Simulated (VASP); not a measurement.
# C: single point with HSE06

The system is C, a sheet with vacuum.

```xyz
2
Lattice="2.4569 0.0000 0.0000 -1.2284 2.1277 0.0000 0.0000 0.0000 16.0000" Properties=species:S:1:pos:R:3 pbc="T T T"
C     0.0000    1.4185    8.0000
C     1.2284    0.7092    8.0000
```

```
Program                            : VASP 6.6.1
Task                               : single point
Functional                         : HSE06
Potentials or basis                : VASP PAW PBE potentials, release 64 (C)
Cutoff                             : 520 eV
k mesh                             : 12 × 12 × 1
Occupations                        : gaussian, width 0.03 eV
Spin                               : no spin polarisation
Dipole correction                  : yes
Grid for exact exchange (PRECFOCK) : Normal
Further INCAR settings             : ALGO = Normal; EDIFF = 1e-06; NBANDS = 11
Share of exact exchange            : 0.25
Screening parameter                : 0.2079 1/Å
```

```json
{
 "Band gap on the k mesh": "zero (filled and empty bands touch)"
}
```

Levels at points of the mesh, in eV from the Fermi level:
```
           k point  band 2  band 3  band 4  band 5  band 6  band 7
(0.00, 0.00, 0.00)   -8.94   -4.02   -4.02    3.52    4.39    4.73
(0.50, 0.00, 0.00)  -15.20   -7.72   -2.91    2.07    8.25   11.54
```

Run time: 14 min on 1 thread of Oxide Virtual Turin-like Processor, on a shared host, peak memory 0.27 GiB.
